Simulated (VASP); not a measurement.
Write the native input for VASP 6.6.1 that does the following.

- Task: single point
- Functional: PBE
- Potentials or basis: VASP PAW PBE potentials, release 64 (O, V_sv, Sr_sv, Ni)
- Cutoff: 520 eV
- k mesh: 5 × 5 × 5, shifted
- Occupations: gaussian, width 0.05 eV
- Spin: no spin polarisation
- Dipole correction: no
- Further INCAR settings: ALGO = Normal; EDIFF = 1e-06; NBANDS = 50; ISYM = 0

The structure of Sr2VNiO6 lies in POSCAR:

```
Sr2VNiO6
1.0
    0.0000000000      5.5436650000      0.0000000000
    5.5436650000      0.0000000000      0.0000000000
    2.7718320000      2.7718320000     -3.9469840000
O V Sr Ni
6 1 2 1
Direct
    0.2270000000      0.2890000000      0.0000000000
    0.2890000000      0.7730000000      0.0000000000
    0.7730000000      0.7110000000      0.0000000000
    0.7110000000      0.2270000000      0.0000000000
    0.2550000000      0.2550000000      0.4900000000
    0.7450000000      0.7450000000      0.5100000000
    0.5000000000      0.5000000000      0.0000000000
    0.7500000000      0.2500000000      0.5000000000
    0.2500000000      0.7500000000      0.5000000000
    0.0000000000      0.0000000000      0.0000000000
```

The input as run:

INCAR

```
SYSTEM = Sr2VNiO6
PREC = Accurate
ENCUT = 520
EDIFF = 1E-6
ISMEAR = 0
SIGMA = 0.05
LREAL = .FALSE.
LASPH = .TRUE.
NELM = 60
ALGO = Normal
ISIF = 2
LWAVE = .FALSE.
LCHARG = .TRUE.
GGA = PE
LELF = .TRUE.
LVHAR = .TRUE.
ISYM = 0
NBANDS = 50
```

KPOINTS

```
Automatic mesh
0
Gamma
  5 5 5
  0.5 0.5 0.5
```

Potentials or basis: VASP PAW PBE potentials, release 64 (O, V_sv, Sr_sv, Ni).

Command:

```console
$ cat potpaw_PBE.64/O/POTCAR potpaw_PBE.64/V_sv/POTCAR potpaw_PBE.64/Sr_sv/POTCAR potpaw_PBE.64/Ni/POTCAR > POTCAR
$ mpirun -np 1 vasp_std > vasp.out
```

It gave:

| Quantity | Value |
| --- | --- |
| Pressure | -7.7 GPa |
| Largest force | 0.237 eV/Å |
| Band gap on the k mesh | zero (an odd number of electrons rules out a gap without spin polarisation) |

Caveat: the cell stands under tension; an odd number of electrons without spin polarisation forces a metal; a magnetic or distorted state may lie lower; the run has no spin polarisation; semilocal functionals often make such compounds metallic where correlation or magnetic order opens a gap, which also shifts bond lengths.

Wall time 33 min on 1 thread of AMD EPYC 7R13, on a shared host, peak memory 0.74 GiB.
